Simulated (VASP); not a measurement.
# Cu2O (Pn-3m) in VASP: further runs

Runs on Cu2O. Level: r2SCAN+rVV10. Tasks: single point.

All numbers are computed with VASP 6.6.1; they aren't measurements. Logs are shortened: lines on timing, memory, paths and dates and some standing lists are left out, and cuts for length are marked.

**The experiment to reproduce.**

“Importance of surface oxygen vacancies for ultrafast hot carrier relaxation and transport in Cu2O”, 2021, arxiv:2103.03167 quotes, for a bulk crystal of Cu2O: band gap 2.17 eV (direct).

The runs below are set against these values where they give the same quantity.

**1. The cell of the first run**

The structure is cubic, space group Pn-3m (No. 224). Conventional cell: a = 4.202 Å, b = 4.202 Å, c = 4.202 Å, α = 90.00°, β = 90.00°, γ = 90.00°. Within 2.4 Å of Cu (site symmetry -3m) lie 2 O at 1.82 Å. Within 2.4 Å of O (site symmetry -43m) lie 4 Cu at 1.82 Å.

**2. Single point, r2SCAN+rVV10**

The input, POSCAR:

```
Cu2O
1.0
    4.2024253747      0.0000000000      0.0000000000
    0.0000000000      4.2024253747      0.0000000000
    0.0000000000      0.0000000000      4.2024253747
Cu O
4 2
Direct
    0.7500000000      0.2500000000      0.7500000000
    0.7500000000      0.7500000000      0.2500000000
    0.2500000000      0.7500000000      0.7500000000
    0.2500000000      0.2500000000      0.2500000000
    0.5000000000      0.5000000000      0.5000000000
    0.0000000000      0.0000000000      0.0000000000
```

The input, INCAR.step1:

```
ALGO = Normal
EDIFF = 1E-5
ENCUT = 660
GGA = PE
GGA_COMPAT = F
ISMEAR = -1
LASPH = T
LCHARG = F
LREAL = F
LWAVE = T
NBANDS = 37
NELM = 120
PREC = Accurate
SIGMA = 0.05
```

The input, INCAR.step2:

```
ALGO = Normal
BPARAM = 11.95
CPARAM = 0.0093
EDIFF = 1E-6
ENCUT = 660
GGA_COMPAT = F
ISIF = 2
ISMEAR = -1
ISTART = 1
IVDW_NL = 2
LASPH = T
LCHARG = F
LMIXTAU = T
LREAL = F
LUSE_VDW = T
LWAVE = F
METAGGA = R2SCAN
NBANDS = 37
NELM = 120
PREC = Accurate
SIGMA = 0.05
```

The input, KPOINTS:

```
k-points
0
Gamma
  6 6 6
```

Potentials or basis: VASP PAW PBE potentials, release 64 (Cu, O).

The run is started by

```
> cat potpaw_PBE.64/Cu/POTCAR potpaw_PBE.64/O/POTCAR > POTCAR
> cp INCAR.step1 INCAR
> mpirun -np 1 vasp_std > vasp.out
> cp INCAR.step2 INCAR
> mpirun -np 1 vasp_std > vasp.out
```

OUTCAR:

```text
BPARAM = 11.95
   EDIFF = 1E-6
   ENCUT = 660
   ISIF = 2
   ISMEAR = -1
   ISTART = 1
   IVDW_NL = 2
   LASPH = T
   LREAL = F
   METAGGA = R2SCAN
   NELM = 120
   PREC = Accurate

 ion  position               nearest neighbor table
   1  0.750  0.250  0.750-   5 1.82   6 1.82
   2  0.750  0.750  0.250-   5 1.82   6 1.82
   3  0.250  0.750  0.750-   5 1.82   6 1.82
   4  0.250  0.250  0.250-   5 1.82   6 1.82
   5  0.500  0.500  0.500-   1 1.82   2 1.82   3 1.82   4 1.82
   6  0.000  0.000  0.000-   1 1.82   2 1.82   3 1.82   4 1.82

  LATTYP: Found a simple cubic cell.
 ALAT       =     4.2024253747

  Lattice vectors:

 A1 = (   4.2024253747,   0.0000000000,   0.0000000000)
 A2 = (   0.0000000000,   4.2024253747,   0.0000000000)
 A3 = (   0.0000000000,   0.0000000000,   4.2024253747)

Analysis of symmetry for initial positions (statically):
=====================================================================
 Subroutine PRICEL returns:
 Original cell was already a primitive cell.

 Routine SETGRP: Setting up the symmetry group for a
 simple cubic supercell.

 Subroutine GETGRP returns: Found 48 space group operations
 (whereof 24 operations were pure point group operations)
 out of a pool of 48 trial point group operations.

The static configuration has the point symmetry T_d .
 The point group associated with its full space group is O_h .

Analysis of symmetry for dynamics (positions and initial velocities):
=====================================================================
 Subroutine PRICEL returns:
 Original cell was already a primitive cell.

 Routine SETGRP: Setting up the symmetry group for a
 simple cubic supercell.

 Subroutine GETGRP returns: Found 48 space group operations
 (whereof 24 operations were pure point group operations)
 out of a pool of 48 trial point group operations.

The dynamic configuration has the point symmetry T_d .
 The point group associated with its full space group is O_h .

 Subroutine INISYM returns: Found 48 space group operations
 (whereof 24 operations are pure point group operations),
 and found     1 'primitive' translations

[... 96 lines left out ...]
   NELM   =    120;   NELMIN=  2; NELMDL=  0     # of ELM steps
   EDIFF  = 0.1E-05   stopping-criterion for ELM
   LREAL  =      F    real-space projection
   EDIFFG = 0.1E-04   stopping-criterion for IOM
   NSW    =      0    number of steps for IOM
   IBRION =     -1    ionic relax: 0-MD 1-quasi-New 2-CG
   NFREE  =      0    steps in history (QN), initial steepest desc. (CG)
   ISIF   =      2    stress and relaxation
   ISYM   =      2    0-nonsym 1-usesym 2-fastsym
   POTIM  = 0.5000    time-step for ionic-motion
   TEBEG  =    0.0;   TEEND  =   0.0 temperature during run
   PSTRESS=    0.0 pullay stress
   NELECT =      56.0000    total number of electrons
   NUPDOWN=      -1.0000    fix difference up-down
   EMIN   =  10.00;   EMAX   =-10.00  energy-range for DOS
   EFERMI =   0.00;   METHOD = LEGACY
   ISMEAR =    -1;   SIGMA  =   0.05  broadening in eV -4-tet -1-fermi 0-gaus
   EFERMI_NEDOS =   21; number of points for ismear=-14 and -15
   IALGO  =     38    algorithm
   IMIX   =      4    mixing-type and parameters
     AMIX     =   0.40;   BMIX     =  1.00
     AMIX_MAG =   1.60;   BMIX_MAG =  1.00
  volume/ion in A,a.u.               =      12.37        83.47
  Fermi-wavevector in a.u.,A,eV,Ry     =   1.490405  2.816456 30.222699  2.221306
  Thomas-Fermi vector in A             =   2.603191
   LORBIT       =      0    0 simple, 1 ext, 2 COOP (PROOUT), +10 PAW based schemes
   METAGGA = R2SCAN    functional components
   LHFCALC =     F    Hartree Fock is set to
   AEXX    =    0.0000 exact exchange contribution
   IVDW_NL    =     2    kernel type
   BPARAM     =11.9500
   IVDW    =     0    specifies the selected vdW correction
   LEPSILON=     F    determine dielectric tensor
   LRPA    =     F    only Hartree local field effects (RPA)
 non-spin polarized calculation
  energy-cutoff  :      660.00
  volume of cell :       74.22
 maximum number of plane-waves:      2897
 NGX is ok and might be reduce to    36
   NGX = 17   NGY = 17   NGZ = 17

 number of electron      56.0000052 magnetization

 Free energy of the ion-electron system (eV)
  ---------------------------------------------------
  ext. energy  EPLUGINS =         0.00000000
  ---------------------------------------------------
  free energy    TOTEN  =       -56.53850723 eV

  energy without entropy =      -56.53850223  energy(sigma->0) =      -56.53850473

 E-fermi :   5.5181     XC(G=0): -11.9289

 val. band max:        5.0450754760   @ k =   0.0000   0.0000   0.0000
 cond. band min:       5.8971623501   @ k =   0.0000   0.0000   0.0000
 fundamental gap:      0.8520868741
 Fermi energy:         5.5181251149

 k-point     1 :       0.0000    0.0000    0.0000
  band No.  band energies     occupation
      1     -16.6085      2.00000
      2     -15.8217      2.00000
      3      -2.7843      2.00000
      4      -2.7843      2.00000
      5      -2.7843      2.00000
      6      -0.2139      2.00000
[... 789 lines left out ...]
     36      13.7515      0.00000
     37      19.8692      0.00000

------------------------ aborting loop because EDIFF is reached ----------------------------------------

  FORCE on cell =-STRESS in cart. coord.  units (eV):
  Direction    XX          YY          ZZ          XY          YZ          ZX
  --------------------------------------------------------------------------------------
  -------------------------------------------------------------------------------------
  Total        1.7590134      1.7590134      1.7590134     -0.0000000     -0.0000000     -0.0000000
  in kB       37.9734199     37.9734199     37.9734199     -0.0000000     -0.0000000     -0.0000000
  external PRESSURE =      37.9734199 kB  Pullay stress =       0.0000000 kB

 VOLUME and BASIS-vectors are now :
 -----------------------------------------------------------------------------
  energy-cutoff  :      660.00
  volume of cell :       74.22
      direct lattice vectors                 reciprocal lattice vectors
     4.202425375  0.000000000  0.000000000     0.237957825  0.000000000  0.000000000
     0.000000000  4.202425375  0.000000000     0.000000000  0.237957825  0.000000000
     0.000000000  0.000000000  4.202425375     0.000000000  0.000000000  0.237957825

 POSITION                                       TOTAL-FORCE (eV/Angst)
 -----------------------------------------------------------------------------------
      3.15182      1.05061      3.15182        -0.000000     -0.000000      0.000000
      3.15182      3.15182      1.05061         0.000000      0.000000      0.000000
      1.05061      3.15182      3.15182         0.000000     -0.000000     -0.000000
      1.05061      1.05061      1.05061         0.000000     -0.000000      0.000000
      2.10121      2.10121      2.10121        -0.000000      0.000000     -0.000000
      0.00000      0.00000      0.00000        -0.000000      0.000000     -0.000000
 -----------------------------------------------------------------------------------
    total drift:                                0.000000      0.000000      0.000000

  FREE ENERGIE OF THE ION-ELECTRON SYSTEM (eV)
  ---------------------------------------------------
  free  energy   TOTEN  =       -56.5385072346 eV

  energy  without entropy=      -56.5385022289  energy(sigma->0) =      -56.53850473
```

OUTCAR.step1:

```text
EDIFF = 1E-5
   ENCUT = 660
   GGA = PE
   ISMEAR = -1
   LASPH = T
[... 1030 lines left out ...]
      1.05061      3.15182      3.15182        -0.000000     -0.000000      0.000000
      1.05061      1.05061      1.05061        -0.000000      0.000000     -0.000000
      2.10121      2.10121      2.10121        -0.000000      0.000000      0.000000
      0.00000      0.00000      0.00000         0.000000      0.000000      0.000000
 -----------------------------------------------------------------------------------
    total drift:                                0.000000      0.000000      0.000000

  FREE ENERGIE OF THE ION-ELECTRON SYSTEM (eV)
  ---------------------------------------------------
  free  energy   TOTEN  =       -27.1272722610 eV

  energy  without entropy=      -27.1272379422  energy(sigma->0) =      -27.12725510
```

Wall time 7.9 min (1 thread of AMD EPYC 7R13, shared host); peak memory 0.42 GiB.

What came out:

```yaml
Free_energy: -56.5385 eV
Pressure: 3.8 GPa
Band_gap_on_the_k_mesh: 0.85 eV
```

Levels at points of the mesh, in eV from the valence-band top:
```tsv
k point	band 24	band 25	band 26	band 27	band 28	band 29	band 30	band 31	band 32	band 33
(0.00, 0.00, 0.00)	-1.75	-1.75	0.00	0.00	0.00	0.85	1.33	1.33	8.70	8.70
(0.50, 0.00, 0.00)	-1.87	-1.35	-1.35	-0.41	-0.41	2.61	2.61	4.49	4.49	8.11
(0.50, 0.50, 0.00)	-1.65	-1.37	-1.37	-0.70	-0.70	2.20	2.20	4.23	4.23	7.34
(0.50, 0.50, 0.50)	-1.80	-0.97	-0.63	-0.63	-0.63	2.65	2.65	2.65	5.40	5.40
```

Caveat: the cell stands under pressure; the PAW data sets were made with another functional, which shifts forces and pressure a little.

(Continued in part 2 of 2.)
